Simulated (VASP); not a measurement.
# Li2B3 (Pmm2) in VASP: single point with PBE

Aim: the single point of Li2B3 with PBE.

All numbers are computed with VASP 6.6.1; they aren't measurements. Logs are shortened: lines on timing, memory, paths and dates and some standing lists are left out, and cuts for length are marked.

**1. The cell of the first run**

The structure is orthorhombic, space group Pmm2 (No. 25). The conventional cell has a = 3.059 Å, b = 3.410 Å, c = 5.217 Å, α = 90.00°, β = 90.00°, γ = 90.00°. Li (site symmetry mm2) has 10 B at 2.25 to 2.52 Å and 6 Li at 2.92 to 3.13 Å within 3.2 Å. Within 3.2 Å of Li (site symmetry mm2) lie 8 B at 2.39 to 2.62 Å and 6 Li at 2.92 to 3.13 Å. B (site symmetry mm2) has 1 B at 1.67 Å within 2.2 Å. Within 2.1 Å of B (site symmetry mm2) lie 3 B at 1.58 to 1.67 Å. B (site symmetry mm2) has 2 B at 1.58 Å within 2.1 Å.

The cell was generated, and may not be a known phase.

**2. Single point, PBE**

The input, INCAR:

```
SYSTEM = Li2B3
PREC = Accurate ; ENCUT = 750
EDIFF = 1E-6 ; ISMEAR = 0
SIGMA = 0.2 ; LREAL = .FALSE.
LASPH = .TRUE. ; NELM = 120
ALGO = Normal ; ISIF = 2
LWAVE = .FALSE. ; LCHARG = .TRUE.
GGA = PE ; LELF = .TRUE.
LVHAR = .TRUE. ; NBANDS = 16
GGA_COMPAT = .FALSE.
```

The input, KPOINTS:

```
Automatic mesh
0
G
  5 5 3
  0 0 0
```

The input, POSCAR:

```
Li2B3
1.0
    3.0585747820      0.0000000000      0.0000000000
    0.0000000000      3.4095645172      0.0000000000
    0.0000000000      0.0000000000      5.2167684410
Li B
2 3
Direct
    0.0000000000      0.5000000000     -0.0130848950
    0.5000000000      0.5000000000      0.5110547837
    0.5000000000      0.0000000000      0.8706611400
    0.5000000000      0.0000000000      0.1903331946
    0.0000000000      0.0000000000      0.2690357667
```

Potentials or basis: VASP PAW PBE potentials, release 64 (Li_sv, B).

On the command line:

```
$ cat potpaw_PBE.64/Li_sv/POTCAR potpaw_PBE.64/B/POTCAR > POTCAR
$ mpirun -np 1 vasp_std > vasp.out
```

OUTCAR:

```text
SYSTEM = Li2B3
   PREC = Accurate
   ENCUT = 750
   EDIFF = 1E-6
   ISMEAR = 0
   LREAL = .FALSE.
   LASPH = .TRUE.
   NELM = 120
   ISIF = 2
   GGA = PE

 ion  position               nearest neighbor table
   1  0.000  0.500  0.987-   5 2.25   5 2.25   3 2.37   3 2.37   3 2.37   3 2.37
   2  0.500  0.500  0.511-
   3  0.500  0.000  0.871-   4 1.67   1 2.37   1 2.37   1 2.37   1 2.37
   4  0.500  0.000  0.190-   5 1.58   5 1.58   3 1.67
   5  0.000  0.000  0.269-   4 1.58   4 1.58   1 2.25   1 2.25

  LATTYP: Found a simple orthorhombic cell.
 ALAT       =     3.0585747820
 B/A-ratio  =     1.1147559763
 C/A-ratio  =     1.7056206936

  Lattice vectors:

 A1 = (   3.0585747820,   0.0000000000,   0.0000000000)
 A2 = (   0.0000000000,   3.4095645172,   0.0000000000)
 A3 = (   0.0000000000,   0.0000000000,   5.2167684410)

Analysis of symmetry for initial positions (statically):
=====================================================================
 Subroutine PRICEL returns:
 Original cell was already a primitive cell.

 Routine SETGRP: Setting up the symmetry group for a
 simple orthorhombic supercell.

 Subroutine GETGRP returns: Found  4 space group operations
 (whereof  4 operations were pure point group operations)
 out of a pool of  8 trial point group operations.

The static configuration has the point symmetry C_2v.

Analysis of symmetry for dynamics (positions and initial velocities):
=====================================================================
 Subroutine PRICEL returns:
 Original cell was already a primitive cell.

 Routine SETGRP: Setting up the symmetry group for a
 simple orthorhombic supercell.

 Subroutine GETGRP returns: Found  4 space group operations
 (whereof  4 operations were pure point group operations)
 out of a pool of  8 trial point group operations.

The dynamic configuration has the point symmetry C_2v.

 Subroutine INISYM returns: Found  4 space group operations
 (whereof  4 operations are pure point group operations),
 and found     1 'primitive' translations

----------------------------------------------------------------------------------------

                                     Primitive cell

  volume of cell :      54.4026

  direct lattice vectors                    reciprocal lattice vectors
     3.058574782  0.000000000  0.000000000     0.326949665  0.000000000  0.000000000
     0.000000000  3.409564517  0.000000000     0.000000000  0.293292588  0.000000000
     0.000000000  0.000000000  5.216768441     0.000000000  0.000000000  0.191689551

  length of vectors
     3.058574782  3.409564517  5.216768441     0.326949665  0.293292588  0.191689551

  position of ions in fractional coordinates (direct lattice)
     0.000000000  0.500000000  0.986915105
     0.500000000  0.500000000  0.511054784
     0.500000000  0.000000000  0.870661140
     0.500000000  0.000000000  0.190333195
     0.000000000  0.000000000  0.269035767

  ion indices of the primitive-cell ions
   primitive index   ion index
                 1           1
                 2           2
                 3           3
                 4           4
                 5           5

----------------------------------------------------------------------------------------

 KPOINTS: Automatic mesh

Automatic generation of k-mesh.
 Grid dimensions read from file:
 generate k-points for:    5    5    3

 Generating k-lattice:

  Cartesian coordinates                     Fractional coordinates (reciprocal lattice)
     0.065389933  0.000000000  0.000000000     0.200000000  0.000000000  0.000000000
     0.000000000  0.058658518  0.000000000     0.000000000  0.200000000  0.000000000
     0.000000000  0.000000000  0.063896517     0.000000000  0.000000000  0.333333333

  Length of vectors
     0.065389933  0.058658518  0.063896517

  Shift w.r.t. Gamma in fractional coordinates (k-lattice)
     0.000000000  0.000000000  0.000000000

 Subroutine IBZKPT returns following result:
 ===========================================

 Found     18 irreducible k-points:

 Following reciprocal coordinates:
            Coordinates               Weight
  0.000000  0.000000  0.000000      1.000000
  0.200000  0.000000  0.000000      2.000000
  0.400000  0.000000  0.000000      2.000000
  0.000000  0.200000  0.000000      2.000000
  0.200000  0.200000  0.000000      4.000000
  0.400000  0.200000  0.000000      4.000000
[... 10 lines left out ...]
  0.200000  0.400000  0.333333      8.000000
  0.400000  0.400000  0.333333      8.000000
   k-points           NKPTS =     18   k-points in BZ     NKDIM =     18   number of bands    NBANDS=     16
   number of dos      NEDOS =    301   number of ions     NIONS =      5
   total plane-waves  NPLWV =  40320
   dimension x,y,z NGX =    28 NGY =   30 NGZ =   48
   dimension x,y,z NGXF=    56 NGYF=   60 NGZF=   96
   ions per type =               2   3
   NGX,Y,Z   is equivalent  to a cutoff of  15.22, 14.63, 15.30 a.u.
   NGXF,Y,Z  is equivalent  to a cutoff of  30.44, 29.26, 30.59 a.u.
 SYSTEM =  Li2B3
   PREC   = accura    normal or accurate (medium, high low for compatibility)
   ISTART =      0    job   : 0-new  1-cont  2-samecut
   ICHARG =      2    charge: 1-file 2-atom 10-const
   ISPIN  =      1    spin polarized calculation?
   LNONCOLLINEAR =      F non collinear calculations
   LSORBIT =      F    spin-orbit coupling
   LASPH  =      T    aspherical Exc in radial PAW
   ENCUT  =  750.0 eV  55.12 Ry    7.42 a.u.   6.83  7.61 11.65*2*pi/ulx,y,z
   NELM   =    120;   NELMIN=  2; NELMDL= -5     # of ELM steps
   EDIFF  = 0.1E-05   stopping-criterion for ELM
   LREAL  =      F    real-space projection
   EDIFFG = 0.1E-04   stopping-criterion for IOM
   NSW    =      0    number of steps for IOM
   IBRION =     -1    ionic relax: 0-MD 1-quasi-New 2-CG
   NFREE  =      0    steps in history (QN), initial steepest desc. (CG)
   ISIF   =      2    stress and relaxation
   ISYM   =      2    0-nonsym 1-usesym 2-fastsym
   POTIM  = 0.5000    time-step for ionic-motion
   TEBEG  =    0.0;   TEEND  =   0.0 temperature during run
   PSTRESS=    0.0 pullay stress
   NELECT =      15.0000    total number of electrons
   NUPDOWN=      -1.0000    fix difference up-down
   EMIN   =  10.00;   EMAX   =-10.00  energy-range for DOS
   EFERMI =   0.00;   METHOD = LEGACY
   ISMEAR =     0;   SIGMA  =   0.20  broadening in eV -4-tet -1-fermi 0-gaus
   EFERMI_NEDOS =   21; number of points for ismear=-14 and -15
   IALGO  =     38    algorithm
   IMIX   =      4    mixing-type and parameters
     AMIX     =   0.40;   BMIX     =  1.00
     AMIX_MAG =   1.60;   BMIX_MAG =  1.00
  volume/ion in A,a.u.               =      10.88        73.43
  Fermi-wavevector in a.u.,A,eV,Ry     =   1.065529  2.013558 15.447411  1.135353
  Thomas-Fermi vector in A             =   2.201084
   LORBIT       =      0    0 simple, 1 ext, 2 COOP (PROOUT), +10 PAW based schemes
   GGA     = PE    functional components
   LHFCALC =     F    Hartree Fock is set to
   AEXX    =    0.0000 exact exchange contribution
   IVDW    =     0    specifies the selected vdW correction
   LEPSILON=     F    determine dielectric tensor
   LRPA    =     F    only Hartree local field effects (RPA)
 non-spin polarized calculation
 Gauss-broadening in eV      SIGMA  =   0.20
  energy-cutoff  :      750.00
  volume of cell :       54.40
 maximum number of plane-waves:      2581
 NGX is ok and might be reduce to    28

 number of electron      15.0000001 magnetization

 Free energy of the ion-electron system (eV)
  ---------------------------------------------------
  ext. energy  EPLUGINS =         0.00000000
  ---------------------------------------------------
  free energy    TOTEN  =       -21.97844285 eV

  energy without entropy =      -21.95337803  energy(sigma->0) =      -21.96591044

 E-fermi :   2.2370     XC(G=0):  -9.3862

 val. band max:        2.1235104310   @ k =   0.4000   0.2000   0.0000
 cond. band min:       2.2462176483   @ k =   0.4000   0.2000   0.3333
 fundamental gap:      0.1227072173
 Fermi energy:         2.2370054676

 k-point     1 :       0.0000    0.0000    0.0000
  band No.  band energies     occupation
      1     -42.9077      2.00000
      2     -42.6081      2.00000
      3      -8.6705      2.00000
      4      -3.7186      2.00000
      5      -1.3944      2.00000
      6      -0.6543      2.00000
[... 8 lines left out ...]
     15      12.0211      0.00000
     16      13.5051      0.00000

 k-point     2 :       0.2000    0.0000    0.0000
  band No.  band energies     occupation
      1     -42.9054      2.00000
      2     -42.6056      2.00000
      3      -8.2391      2.00000
      4      -3.4463      2.00000
      5      -1.9783      2.00000
      6      -0.8883      2.00000
[... 8 lines left out ...]
     15      12.1427      0.00000
     16      12.2778      0.00000

 k-point     3 :       0.4000    0.0000    0.0000
  band No.  band energies     occupation
      1     -42.9018      2.00000
      2     -42.6016      2.00000
      3      -7.0130      2.00000
      4      -4.7523      2.00000
      5      -2.1066      2.00000
      6       0.5553      2.00000
[... 8 lines left out ...]
     15      12.7496      0.00000
     16      13.0931      0.00000

 k-point     4 :       0.0000    0.2000    0.0000
  band No.  band energies     occupation
      1     -42.9070      2.00000
      2     -42.6071      2.00000
      3      -8.4801      2.00000
      4      -3.4856      2.00000
      5      -1.2023      2.00000
      6      -0.5599      2.00000
[... 8 lines left out ...]
     15      12.6623      0.00000
     16      13.3741      0.00000
[... 210 lines left out ...]
 k-point    16 :       0.0000    0.4000    0.3333
  band No.  band energies     occupation
      1     -42.9057      2.00000
      2     -42.6057      2.00000
      3      -8.0173      2.00000
      4      -3.8062      2.00000
      5      -2.0521      2.00000
      6      -0.3811      2.00000
[... 8 lines left out ...]
     15      12.9462      0.00000
     16      12.9607      0.00000

 k-point    17 :       0.2000    0.4000    0.3333
  band No.  band energies     occupation
      1     -42.9035      2.00000
      2     -42.6032      2.00000
      3      -7.5741      2.00000
      4      -3.3671      2.00000
      5      -1.7348      2.00000
      6      -1.5604      2.00000
[... 8 lines left out ...]
     15      12.1312      0.00000
     16      14.0219      0.00000

 k-point    18 :       0.4000    0.4000    0.3333
  band No.  band energies     occupation
      1     -42.9000      2.00000
      2     -42.5992      2.00000
      3      -6.3029      2.00000
      4      -4.1506      2.00000
      5      -2.0932      2.00000
      6      -0.3654      2.00000
[... 8 lines left out ...]
     15      13.2290      0.00000
     16      13.6552      0.00000

------------------------ aborting loop because EDIFF is reached ----------------------------------------

  FORCE on cell =-STRESS in cart. coord.  units (eV):
  Direction    XX          YY          ZZ          XY          YZ          ZX
  --------------------------------------------------------------------------------------
  -------------------------------------------------------------------------------------
  Total       -0.0986735     -0.0755197     -0.0051912      0.0000000      0.0000000      0.0000000
  in kB       -2.9059725     -2.2240847     -0.1528832      0.0000000      0.0000000      0.0000000
  external PRESSURE =      -1.7609801 kB  Pullay stress =       0.0000000 kB

 VOLUME and BASIS-vectors are now :
 -----------------------------------------------------------------------------
  energy-cutoff  :      750.00
  volume of cell :       54.40
      direct lattice vectors                 reciprocal lattice vectors
     3.058574782  0.000000000  0.000000000     0.326949665  0.000000000  0.000000000
     0.000000000  3.409564517  0.000000000     0.000000000  0.293292588  0.000000000
     0.000000000  0.000000000  5.216768441     0.000000000  0.000000000  0.191689551

 POSITION                                       TOTAL-FORCE (eV/Angst)
 -----------------------------------------------------------------------------------
      0.00000      1.70478      5.14851         0.000000      0.000000     -0.009957
      1.52929      1.70478      2.66605         0.000000      0.000000     -0.024412
      1.52929      0.00000      4.54204         0.000000      0.000000      0.051851
      1.52929      0.00000      0.99292         0.000000      0.000000     -0.030955
      0.00000      0.00000      1.40350         0.000000      0.000000      0.013473
 -----------------------------------------------------------------------------------
    total drift:                                0.000000      0.000000      0.000269

  FREE ENERGIE OF THE ION-ELECTRON SYSTEM (eV)
  ---------------------------------------------------
  free  energy   TOTEN  =       -21.9784428544 eV

  energy  without entropy=      -21.9533780310  energy(sigma->0) =      -21.96591044
```

It took 24 s on 1 thread of AMD EPYC 7R13, shared host; peak memory 0.19 GiB.

Results:

* Free energy: -21.9784 eV
* Pressure: -0.2 GPa
* Largest force: 0.052 eV/Å
* Band gap on the k mesh: zero (an odd number of electrons rules out a gap without spin polarisation)

Forces on the atoms (eV/Å):
```
Li   0.000  0.000 -0.010
Li   0.000  0.000 -0.024
B    0.000  0.000  0.052
B    0.000  0.000 -0.031
B    0.000  0.000  0.013
```

Levels at points of the mesh, in eV from the Fermi level:
```tsv
k point	band 4	band 5	band 6	band 7	band 8	band 9	band 10	band 11
(0.00, 0.00, 0.00)	-5.96	-3.63	-2.89	-1.57	3.11	4.14	4.29	6.01
```

Caveat: the k points lie up to 0.41 Å⁻¹ apart, too coarse for converged energies and pressures of a metal; an odd number of electrons without spin polarisation forces a metal; a magnetic or distorted state may lie lower.

The gap in the log of VASP goes by the Fermi energy; the results here count the filled bands.